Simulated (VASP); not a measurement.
# Rh (Fm-3m) in VASP: settings compared

Rh is run at these levels: PBEsol, r2SCAN; tasks: relaxation of cell and atoms, single point.

Program: VASP 6.6.1. These are calculated values, not measurements. Logs are shortened: lines on timing, memory, paths and dates and some standing lists are left out, and cuts for length are marked.

### Step 1. The cell of the first run

The structure is cubic, space group Fm-3m (No. 225). Conventional cell: a = 3.796 Å, b = 3.796 Å, c = 3.796 Å, α = 90.00°, β = 90.00°, γ = 90.00°. Within 3.5 Å of Rh (site symmetry m-3m) lie 12 Rh at 2.68 Å.

### Step 2. Relaxation of cell and atoms, PBEsol

File INCAR:

```
SYSTEM = Rh
PREC = Accurate
ENCUT = 600
EDIFF = 1E-6
ISMEAR = 0
SIGMA = 0.1
LREAL = .False.
LASPH = .True.
NELM = 100
ALGO = Fast
ISIF = 3
LWAVE = .False.
LCHARG = .False.
GGA = PS
IBRION = 2
NSW = 100
EDIFFG = -0.005
```

File KPOINTS:

```
regular mesh
0
Gamma
  18 18 18
  0 0 0
```

File POSCAR:

```
Rh
1.0
    0.0000000000      1.8978500000      1.8978500000
    1.8978500000      0.0000000000      1.8978500000
    1.8978500000      1.8978500000      0.0000000000
Rh
1
Direct
    0.0000000000      0.0000000000      0.0000000000
```

Potentials or basis: VASP PAW PBE potentials, release 64 (Rh_pv).

Run with:

```console
$ cat potpaw_PBE.64/Rh_pv/POTCAR > POTCAR
$ mpirun -np 1 vasp_std > vasp.out
```

OUTCAR:

```text
SYSTEM = Rh
   PREC = Accurate
   ENCUT = 600
   EDIFF = 1E-6
   ISMEAR = 0
   LREAL = .False.
   LASPH = .True.
   NELM = 100
   ISIF = 3
   GGA = PS
   IBRION = 2
   NSW = 100
   EDIFFG = -0.005

 ion  position               nearest neighbor table
   1  0.000  0.000  0.000-

  LATTYP: Found a face centered cubic cell.
 ALAT       =     3.7957000000

  Lattice vectors:

 A1 = (   0.0000000000,   1.8978500000,   1.8978500000)
 A2 = (   1.8978500000,   0.0000000000,   1.8978500000)
 A3 = (   1.8978500000,   1.8978500000,   0.0000000000)

Analysis of symmetry for initial positions (statically):
=====================================================================
 Subroutine PRICEL returns:
 Original cell was already a primitive cell.

 Routine SETGRP: Setting up the symmetry group for a
 face centered cubic supercell.

 Subroutine GETGRP returns: Found 48 space group operations
 (whereof 48 operations were pure point group operations)
 out of a pool of 48 trial point group operations.

The static configuration has the point symmetry O_h .

Analysis of symmetry for dynamics (positions and initial velocities):
=====================================================================
 Subroutine PRICEL returns:
 Original cell was already a primitive cell.

 Routine SETGRP: Setting up the symmetry group for a
 face centered cubic supercell.

 Subroutine GETGRP returns: Found 48 space group operations
 (whereof 48 operations were pure point group operations)
 out of a pool of 48 trial point group operations.

The dynamic configuration has the point symmetry O_h .

 Subroutine INISYM returns: Found 48 space group operations
 (whereof 48 operations are pure point group operations),
 and found     1 'primitive' translations

----------------------------------------------------------------------------------------

                                     Primitive cell

  volume of cell :      13.6715

  direct lattice vectors                    reciprocal lattice vectors
     0.000000000  1.897850000  1.897850000    -0.263456016  0.263456016  0.263456016
     1.897850000  0.000000000  1.897850000     0.263456016 -0.263456016  0.263456016
     1.897850000  1.897850000  0.000000000     0.263456016  0.263456016 -0.263456016

  length of vectors
     2.683965209  2.683965209  2.683965209     0.456319205  0.456319205  0.456319205

  position of ions in fractional coordinates (direct lattice)
     0.000000000  0.000000000  0.000000000
[... 97 lines left out ...]
  volume/ion in A,a.u.               =      13.67        92.26
  Fermi-wavevector in a.u.,A,eV,Ry     =   1.688496  3.190795 38.790465  2.851019
  Thomas-Fermi vector in A             =   2.770792
   LORBIT       =      0    0 simple, 1 ext, 2 COOP (PROOUT), +10 PAW based schemes
   GGA     = PS    functional components
   LHFCALC =     F    Hartree Fock is set to
   AEXX    =    0.0000 exact exchange contribution
   IVDW    =     0    specifies the selected vdW correction
   LEPSILON=     F    determine dielectric tensor
   LRPA    =     F    only Hartree local field effects (RPA)
 conjugate gradient relaxation of ions
 non-spin polarized calculation
 RMM-DIIS sequential band-by-band and
 Gauss-broadening in eV      SIGMA  =   0.10
  energy-cutoff  :      600.00
  volume of cell :       13.67
 maximum number of plane-waves:       471
 NGX is ok and might be reduce to    24
   NGX = 11   NGY = 11   NGZ = 11

--------------------------------------- Ionic step        1  -------------------------------------------

 number of electron      15.0000002 magnetization

 Free energy of the ion-electron system (eV)
  ---------------------------------------------------
  ext. energy  EPLUGINS =         0.00000000
  ---------------------------------------------------
  free energy    TOTEN  =        -8.13967988 eV

  energy without entropy =       -8.13294742  energy(sigma->0) =       -8.13631365

------------------------ aborting loop because EDIFF is reached ----------------------------------------

  FORCE on cell =-STRESS in cart. coord.  units (eV):
  Direction    XX          YY          ZZ          XY          YZ          ZX
  --------------------------------------------------------------------------------------
  -------------------------------------------------------------------------------------
  Total       -0.3224578     -0.3224578     -0.3224578      0.0000000     -0.0000000      0.0000000
  in kB      -37.7892094    -37.7892094    -37.7892094      0.0000000     -0.0000000      0.0000000
  external PRESSURE =     -37.7892094 kB  Pullay stress =       0.0000000 kB
[... 267 lines left out ...]
--------------------------------------- Ionic step        9  -------------------------------------------

 number of electron      15.0000002 magnetization

 Free energy of the ion-electron system (eV)
  ---------------------------------------------------
  ext. energy  EPLUGINS =         0.00000000
  ---------------------------------------------------
  free energy    TOTEN  =        -8.14179350 eV

  energy without entropy =       -8.13520968  energy(sigma->0) =       -8.13850159

 E-fermi :  12.1062     XC(G=0): -14.3386

 val. band max:       12.0994946071   @ k =   0.5000   0.2222   0.1111
 cond. band min:      12.1090651118   @ k =   0.5000   0.3889   0.0556
 fundamental gap:      0.0095705047
 Fermi energy:        12.1062199589

 k-point     1 :       0.0000    0.0000    0.0000
  band No.  band energies     occupation
      1     -34.2730      2.00000
      2     -34.2730      2.00000
      3     -34.2730      2.00000
      4       3.9068      2.00000
      5       8.9100      2.00000
      6       8.9100      2.00000
      7       8.9100      2.00000
      8      11.0845      2.00000
      9      11.0845      2.00000
     10      28.0186      0.00000
     11      32.4038      0.00000
[... 309 lines left out ...]
 k-point    24 :      -0.2222    0.0556    0.0000
  band No.  band energies     occupation
      1     -34.6526      2.00000
      2     -34.3503      2.00000
      3     -34.3161      2.00000
      4       5.7686      2.00000
      5       8.5496      2.00000
      6       9.3153      2.00000
      7       9.3701      2.00000
      8      10.8767      2.00000
      9      11.5826      2.00000
     10      27.6345      0.00000
     11      29.8232      0.00000

 [... further k-points ...]

------------------------ aborting loop because EDIFF is reached ----------------------------------------

  FORCE on cell =-STRESS in cart. coord.  units (eV):
  Direction    XX          YY          ZZ          XY          YZ          ZX
  --------------------------------------------------------------------------------------
  -------------------------------------------------------------------------------------
  Total       -0.0023151     -0.0023151     -0.0023151     -0.0000000      0.0000000      0.0000000
  in kB       -0.2748485     -0.2748485     -0.2748485     -0.0000000      0.0000000      0.0000000
  external PRESSURE =      -0.2748485 kB  Pullay stress =       0.0000000 kB
[... 16 lines left out ...]
  FREE ENERGIE OF THE ION-ELECTRON SYSTEM (eV)
  ---------------------------------------------------
  free  energy   TOTEN  =        -8.1417935007 eV

  energy  without entropy=       -8.1352096848  energy(sigma->0) =       -8.13850159

 reached required accuracy - stopping structural energy minimisation
```

OSZICAR:

```text
N       E                     dE             d eps       ncg     rms          rms(c)
DAV:   1     0.126203554007E+03    0.12620E+03   -0.10203E+04  4290   0.163E+03
DAV:   2    -0.708364353885E+01   -0.13329E+03   -0.12770E+03  4371   0.414E+02
DAV:   3    -0.876749777984E+01   -0.16839E+01   -0.16729E+01  4950   0.525E+01
[... 53 lines left out ...]
RMM:   2    -0.814179321156E+01    0.46466E-06   -0.93109E-07  2154   0.117E-02
   8 F= -.81417932E+01 E0= -.81385009E+01  d E =-.313806E-06
       N       E                     dE             d eps       ncg     rms          rms(c)
DAV:   1    -0.814179514462E+01   -0.14684E-05   -0.23215E-05  4473   0.810E-02    0.925E-03
RMM:   2    -0.814179342289E+01    0.17217E-05   -0.37103E-06  2990   0.234E-02    0.181E-03
RMM:   3    -0.814179350072E+01   -0.77832E-07   -0.15447E-07  2149   0.457E-03
   9 F= -.81417935E+01 E0= -.81385016E+01  d E =-.602968E-06
```

It took 85 s on 1 thread of Intel Xeon Platinum 8259CL at 2.50GHz (Skylake/Cascade Lake), shared host; peak memory 0.17 GiB.

What came out:

| Property | Result |
| --- | --- |
| Free energy | -8.1418 eV |
| Relaxed volume | 13.50 Å³/atom |
| Relaxed cell | a = 2.672 Å, b = 2.672 Å, c = 2.672 Å, α = 60.00°, β = 60.00°, γ = 60.00° |
| Space group after relaxing (to 0.05 Å) | Fm-3m (No. 225) |
| Energy gained by relaxing | 2.1 meV/atom |
| Ionic steps | 9 |
| Pressure after relaxing | 0.0 GPa |

Step by step:
```
step  energy change (eV)  largest force (eV/Å)  pressure (GPa)  volume (Å³)
   1              0.0000                0.0000           -3.78        13.67
   2              0.0128                0.0000           11.01        13.04
   3             -0.0021                0.0000            0.07        13.50
   4             -0.0021                0.0000           -0.17        13.50
   5             -0.0021                0.0000           -0.08        13.50
   6             -0.0021                0.0000           -0.06        13.50
   7             -0.0021                0.0000           -0.08        13.50
   8             -0.0021                0.0000           -0.08        13.50
   9             -0.0021                0.0000           -0.03        13.50
```

Final structure:
```
Rh
1.0
     0.00000    1.88968    1.88968
     1.88968    0.00000    1.88968
     1.88968    1.88968    0.00000
Rh
1
Direct
  0.00000 0.00000 0.00000
```

Caveat: the PAW data sets were made with another functional, which shifts forces and pressure a little.

[end of part 1 of 2]
